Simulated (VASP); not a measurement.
# Te2Mo in VASP: notebook

Runs on Te2Mo. Level: PBE+D3(BJ). Tasks: single point.

Program: VASP 6.6.1. These are calculated values, not measurements. Logs are shortened: lines on timing, memory, paths and dates and some standing lists are left out, and cuts for length are marked.

### 1 The cell of the first run

The cell holds a slab with vacuum, 3 atoms: a = 3.505 Å, b = 3.505 Å, c = 19.133 Å, α = 90.00°, β = 90.00°, γ = 120.00°.

### 2 Single point, PBE+D3(BJ)

The input, INCAR:

```
SYSTEM = Te2Mo
PREC = Accurate
ENCUT = 400
EDIFF = 1E-6
ISMEAR = 0
SIGMA = 0.05
LREAL = .FALSE.
LASPH = .TRUE.
NELM = 120
ALGO = Normal
ISIF = 2
LWAVE = .FALSE.
LCHARG = .FALSE.
LDIPOL = .TRUE.
IDIPOL = 3
DIPOL = 0.5 0.5 0.304
GGA = PE
IVDW = 12
NBANDS = 20
GGA_COMPAT = .FALSE.
NELMDL = -8
```

The input, KPOINTS:

```
Automatic mesh
0
G
  9 9 1
  0 0 0
```

The input, POSCAR:

```
Te2Mo
1.0
    3.5045961074      0.0000000000      0.0000000000
   -1.7522980537      3.0350692590      0.0000000000
    0.0000000000      0.0000000000     19.1332137024
Mo Te
1 2
Direct
    0.0000000000      0.0000000000      0.3040057432
    0.3333333333      0.6666666667      0.3989509458
    0.3333333333      0.6666666667      0.2090605406
```

Potentials or basis: VASP PAW PBE potentials, release 64 (Mo_sv, Te).

Started as:

```sh
cat potpaw_PBE.64/Mo_sv/POTCAR potpaw_PBE.64/Te/POTCAR > POTCAR
mpirun -np 1 vasp_std > vasp.out
```

OUTCAR:

```text
SYSTEM = Te2Mo
   PREC = Accurate
   ENCUT = 400
   EDIFF = 1E-6
   ISMEAR = 0
   LREAL = .FALSE.
   LASPH = .TRUE.
   NELM = 120
   ISIF = 2
   GGA = PE
   IVDW = 12
   NELMDL = -8
 IVDW          = 12

 ion  position               nearest neighbor table
   1  0.000  0.000  0.304-   2 2.72   3 2.72   2 2.72   3 2.72   2 2.72   3 2.72
   2  0.333  0.667  0.399-   1 2.72   1 2.72   1 2.72   3 3.63
   3  0.333  0.667  0.209-   1 2.72   1 2.72   1 2.72   2 3.63

  LATTYP: Found a hexagonal cell.
 ALAT       =     3.5045961074
 C/A-ratio  =     5.4594632637

  Lattice vectors:

 A1 = (   3.5045961074,   0.0000000000,   0.0000000000)
 A2 = (  -1.7522980537,   3.0350692590,   0.0000000000)
 A3 = (   0.0000000000,   0.0000000000,  19.1332137024)

Analysis of symmetry for initial positions (statically):
=====================================================================
 Subroutine PRICEL returns:
 Original cell was already a primitive cell.

 Routine SETGRP: Setting up the symmetry group for a
 hexagonal supercell.

 Subroutine GETGRP returns: Found 12 space group operations
 (whereof  6 operations were pure point group operations)
 out of a pool of 24 trial point group operations.

The static configuration has the point symmetry C_3v.
 The point group associated with its full space group is D_3h.

Analysis of symmetry for dynamics (positions and initial velocities):
=====================================================================
 Subroutine PRICEL returns:
 Original cell was already a primitive cell.

 Routine SETGRP: Setting up the symmetry group for a
 hexagonal supercell.

 Subroutine GETGRP returns: Found 12 space group operations
 (whereof  6 operations were pure point group operations)
 out of a pool of 24 trial point group operations.

The dynamic configuration has the point symmetry C_3v.
 The point group associated with its full space group is D_3h.

 Subroutine INISYM returns: Found 12 space group operations
 (whereof  6 operations are pure point group operations),
 and found     1 'primitive' translations

----------------------------------------------------------------------------------------

                                     Primitive cell

  volume of cell :     203.5141

  direct lattice vectors                    reciprocal lattice vectors
     3.504596107  0.000000000  0.000000000     0.285339585  0.164740886  0.000000000
    -1.752298054  3.035069259  0.000000000     0.000000000  0.329481773  0.000000000
     0.000000000  0.000000000 19.133213702     0.000000000  0.000000000  0.052265135

  length of vectors
     3.504596107  3.504596107 19.133213702     0.329481773  0.329481773  0.052265135

  position of ions in fractional coordinates (direct lattice)
     0.000000000  0.000000000  0.304005743
     0.333333333  0.666666667  0.398950946
     0.333333333  0.666666667  0.209060541

  ion indices of the primitive-cell ions
   primitive index   ion index
                 1           1
                 2           2
                 3           3

----------------------------------------------------------------------------------------

 KPOINTS: Automatic mesh

Automatic generation of k-mesh.
 Grid dimensions read from file:
 generate k-points for:    9    9    1

 Generating k-lattice:

  Cartesian coordinates                     Fractional coordinates (reciprocal lattice)
     0.031704398  0.018304543  0.000000000     0.111111111  0.000000000  0.000000000
     0.000000000  0.036609086  0.000000000     0.000000000  0.111111111  0.000000000
     0.000000000  0.000000000  0.052265135     0.000000000  0.000000000  1.000000000

  Length of vectors
     0.036609086  0.036609086  0.052265135

  Shift w.r.t. Gamma in fractional coordinates (k-lattice)
     0.000000000  0.000000000  0.000000000

 Subroutine IBZKPT returns following result:
 ===========================================

 Found     12 irreducible k-points:

 Following reciprocal coordinates:
            Coordinates               Weight
  0.000000  0.000000  0.000000      1.000000
  0.111111 -0.000000  0.000000      6.000000
  0.222222  0.000000  0.000000      6.000000
  0.333333  0.000000  0.000000      6.000000
  0.444444  0.000000  0.000000      6.000000
  0.111111  0.111111  0.000000      6.000000
  0.222222  0.111111  0.000000     12.000000
  0.333333  0.111111  0.000000     12.000000
  0.444444  0.111111  0.000000      6.000000
  0.222222  0.222222  0.000000      6.000000
  0.333333  0.222222  0.000000     12.000000
  0.333333  0.333333  0.000000      2.000000
   k-points           NKPTS =     12   k-points in BZ     NKDIM =     12   number of bands    NBANDS=     20
   number of dos      NEDOS =    301   number of ions     NIONS =      3
   total plane-waves  NPLWV =  72576
   dimension x,y,z NGX =    24 NGY =   24 NGZ =  126
   dimension x,y,z NGXF=    48 NGYF=   48 NGZF=  252
   ions per type =               1   2
   NGX,Y,Z   is equivalent  to a cutoff of  11.38, 11.38, 10.95 a.u.
   NGXF,Y,Z  is equivalent  to a cutoff of  22.77, 22.77, 21.90 a.u.
 SYSTEM =  Te2Mo
   PREC   = accura    normal or accurate (medium, high low for compatibility)
   ISTART =      0    job   : 0-new  1-cont  2-samecut
   ICHARG =      2    charge: 1-file 2-atom 10-const
   ISPIN  =      1    spin polarized calculation?
   LNONCOLLINEAR =      F non collinear calculations
   LSORBIT =      F    spin-orbit coupling
   LASPH  =      T    aspherical Exc in radial PAW
   ENCUT  =  400.0 eV  29.40 Ry    5.42 a.u.   5.72  5.72 31.20*2*pi/ulx,y,z
   NELM   =    120;   NELMIN=  2; NELMDL= -8     # of ELM steps
   EDIFF  = 0.1E-05   stopping-criterion for ELM
   LREAL  =      F    real-space projection
   EDIFFG = 0.1E-04   stopping-criterion for IOM
   NSW    =      0    number of steps for IOM
   IBRION =     -1    ionic relax: 0-MD 1-quasi-New 2-CG
   NFREE  =      0    steps in history (QN), initial steepest desc. (CG)
   ISIF   =      2    stress and relaxation
   ISYM   =      2    0-nonsym 1-usesym 2-fastsym
   POTIM  = 0.5000    time-step for ionic-motion
   TEBEG  =    0.0;   TEEND  =   0.0 temperature during run
   PSTRESS=    0.0 pullay stress
   NELECT =      26.0000    total number of electrons
   NUPDOWN=      -1.0000    fix difference up-down
   EMIN   =  10.00;   EMAX   =-10.00  energy-range for DOS
   EFERMI =   0.00;   METHOD = LEGACY
   ISMEAR =     0;   SIGMA  =   0.05  broadening in eV -4-tet -1-fermi 0-gaus
   EFERMI_NEDOS =   21; number of points for ismear=-14 and -15
   IALGO  =     38    algorithm
   IMIX   =      4    mixing-type and parameters
     AMIX     =   0.40;   BMIX     =  1.00
     AMIX_MAG =   1.60;   BMIX_MAG =  1.00
  volume/ion in A,a.u.               =      67.84       457.79
  Fermi-wavevector in a.u.,A,eV,Ry     =   0.824520  1.558117  9.249689  0.679833
  Thomas-Fermi vector in A             =   1.936219
   LORBIT       =      0    0 simple, 1 ext, 2 COOP (PROOUT), +10 PAW based schemes
   GGA     = PE    functional components
   LHFCALC =     F    Hartree Fock is set to
   AEXX    =    0.0000 exact exchange contribution
   IVDW    =    12    specifies the selected vdW correction
   LEPSILON=     F    determine dielectric tensor
   LRPA    =     F    only Hartree local field effects (RPA)
 non-spin polarized calculation
 Gauss-broadening in eV      SIGMA  =   0.05
  energy-cutoff  :      400.00
  volume of cell :      203.51
 maximum number of plane-waves:      3716
 NGX is ok and might be reduce to    24
   NGX = 11   NGY = 11   NGZ = 63

 dipolmoment           0.000000      0.000000      0.000193 electrons x Angstroem

 number of electron      26.0000000 magnetization

 dipolmoment           0.000000      0.000000     -0.000002 electrons x Angstroem

 Free energy of the ion-electron system (eV)
  ---------------------------------------------------
  ext. energy  EPLUGINS =         0.00000000
  ---------------------------------------------------
  free energy    TOTEN  =       -18.00726321 eV

  energy without entropy =      -18.00726321  energy(sigma->0) =      -18.00726321

 E-fermi :   0.1818     XC(G=0):  -4.4222

 val. band max:       -0.1100526061   @ k =   0.3333   0.3333   0.0000
 cond. band min:       1.0768176697   @ k =   0.3333   0.3333   0.0000
 fundamental gap:      1.1868702758
 Fermi energy:         0.1817963098

 k-point     1 :       0.0000    0.0000    0.0000
  band No.  band energies     occupation
      1     -60.7601      2.00000
      2     -34.9392      2.00000
      3     -34.7962      2.00000
      4     -34.7962      2.00000
      5     -12.8114      2.00000
      6     -11.8808      2.00000
[... 12 lines left out ...]
     19       4.3814      0.00000
     20       5.2000      0.00000

 k-point     2 :       0.1111   -0.0000    0.0000
  band No.  band energies     occupation
      1     -60.7589      2.00000
      2     -34.9356      2.00000
      3     -34.8121      2.00000
      4     -34.7999      2.00000
      5     -12.6363      2.00000
      6     -11.7576      2.00000
[... 12 lines left out ...]
     19       4.5937      0.00000
     20       5.4334      0.00000

 k-point     3 :       0.2222    0.0000    0.0000
  band No.  band energies     occupation
      1     -60.7559      2.00000
      2     -34.9268      2.00000
      3     -34.8521      2.00000
      4     -34.8094      2.00000
      5     -12.1403      2.00000
      6     -11.4103      2.00000
[... 12 lines left out ...]
     19       5.1893      0.00000
     20       5.9585      0.00000

 k-point     4 :       0.3333    0.0000    0.0000
  band No.  band energies     occupation
      1     -60.7524      2.00000
      2     -34.9167      2.00000
      3     -34.8970      2.00000
      4     -34.8200      2.00000
      5     -11.4369      2.00000
      6     -10.9279      2.00000
[... 153 lines left out ...]
 k-point    11 :       0.3333    0.2222    0.0000
  band No.  band energies     occupation
      1     -60.7492      2.00000
      2     -34.9104      2.00000
      3     -34.9073      2.00000
      4     -34.8586      2.00000
      5     -10.5819      2.00000
      6     -10.3470      2.00000
[... 12 lines left out ...]
     19       6.2350      0.00000
     20       6.8738      0.00000

 k-point    12 :       0.3333    0.3333    0.0000
  band No.  band energies     occupation
      1     -60.7486      2.00000
      2     -34.9056      2.00000
      3     -34.8978      2.00000
      4     -34.8810      2.00000
      5     -10.4026      2.00000
      6     -10.2211      2.00000
[... 12 lines left out ...]
     19       5.0253      0.00000
     20       7.1859      0.00000

------------------------ aborting loop because EDIFF is reached ----------------------------------------

 vacuum level on the upper side and lower side of the slab       (xc-potential included)        -0.133        -0.135

 Edisp (eV)   -1.20407

 E8    (eV) :    -0.5850

  FORCE on cell =-STRESS in cart. coord.  units (eV):
  Direction    XX          YY          ZZ          XY          YZ          ZX
  --------------------------------------------------------------------------------------
  -------------------------------------------------------------------------------------
  Total      -0.10986    -0.10986    -0.06509     0.00000     0.00000    -0.00000
  in kB      -0.86486    -0.86486    -0.51242     0.00000     0.00000    -0.00000
  external pressure =       -0.75 kB  Pullay stress =        0.00 kB

 VOLUME and BASIS-vectors are now :
 -----------------------------------------------------------------------------
  energy-cutoff  :      400.00
  volume of cell :      203.51
      direct lattice vectors                 reciprocal lattice vectors
     3.504596107  0.000000000  0.000000000     0.285339585  0.164740886  0.000000000
    -1.752298054  3.035069259  0.000000000     0.000000000  0.329481773  0.000000000
     0.000000000  0.000000000 19.133213702     0.000000000  0.000000000  0.052265135

 POSITION                                       TOTAL-FORCE (eV/Angst)
 -----------------------------------------------------------------------------------
      0.00000      0.00000      5.81661        -0.000000     -0.000000     -0.000000
     -0.00000      2.02338      7.63321         0.000000      0.000000      0.015829
     -0.00000      2.02338      4.00000         0.000000      0.000000     -0.015829
 -----------------------------------------------------------------------------------
    total drift:                                0.000000     -0.000000     -0.000075

  FREE ENERGIE OF THE ION-ELECTRON SYSTEM (eV)
  ---------------------------------------------------
  free  energy   TOTEN  =       -19.2113371505 eV

  energy  without entropy=      -19.2113371505  energy(sigma->0) =      -19.21133715

 vacuum level on the upper side and lower side of the slab         4.633         4.632
```

Run time: 74 s. Hardware: 1 thread of Intel Xeon 8481C, shared host; peak memory 0.26 GiB.

What came out:

```
Free energy                : -19.2113 eV
Largest force              : 0.016 eV/Å
Band gap on the k mesh     : 1.19 eV
Dispersion energy per atom : -0.401 eV
```

Forces in eV/Å, atoms in the order of the input:
```
Mo   0.000  0.000  0.000
Te   0.000  0.000  0.016
Te   0.000  0.000 -0.016
```

Caveat: spin-orbit coupling is left out, which moves the levels of the heavy elements.

### 3 Single point, PBE+D3(BJ)

This run uses another cell than the first one.

INCAR, as its differences from that of step 2:

```diff
@@ -5,3 +5,3 @@
 ISMEAR = 0
-SIGMA = 0.05
+SIGMA = 0.02
 LREAL = .FALSE.
@@ -15,3 +15,3 @@
 IDIPOL = 3
-DIPOL = 0.5 0.5 0.304
+DIPOL = 0.5 0.5 0.500
 GGA = PE
```

The input, KPOINTS:

```
regular mesh
0
G
  9 9 1
  0 0 0
```

The input, POSCAR:

```
Te2Mo
1.0
    3.5045967839      0.0000000000      0.0000000000
   -1.7522983919      3.0350698449      0.0000000000
    0.0000000000      0.0000000000     32.0000000000
Mo Te
1 2
Direct
    0.0000000000      0.0000000000      0.5000000000
    0.3333333333      0.6666666667      0.5567689703
    0.3333333333      0.6666666667      0.4432310297
```

Potentials or basis: VASP PAW PBE potentials, release 64 (Mo_sv, Te).

Started as:

```sh
cat potpaw_PBE.64/Mo_sv/POTCAR potpaw_PBE.64/Te/POTCAR > POTCAR
mpirun -np 1 vasp_std > vasp.out
```

It took 62 s on 1 thread of Intel Xeon (Emerald Rapids), shared host; peak memory 0.35 GiB.

It converged, with:

| Property | Result |
| --- | --- |
| Free energy | -19.2085 eV |
| Largest force | 0.016 eV/Å |
| Band gap on the k mesh | 1.19 eV |
| Dispersion energy per atom | -0.401 eV |

Forces in eV/Å, atoms in the order of the input:
```
Mo   0.000  0.000  0.000
Te   0.000  0.000  0.016
Te   0.000  0.000 -0.016
```

Levels at points of the mesh, in eV from the valence-band top:
```csv
k point,band 9,band 10,band 11,band 12,band 13,band 14,band 15,band 16,band 17,band 18
"(0.00, 0.00, 0.00)",-1.60,-1.60,-0.82,-0.82,-0.57,3.20,3.20,3.48,3.48,4.16
```

Caveat: spin-orbit coupling is left out, which moves the levels of the heavy elements.
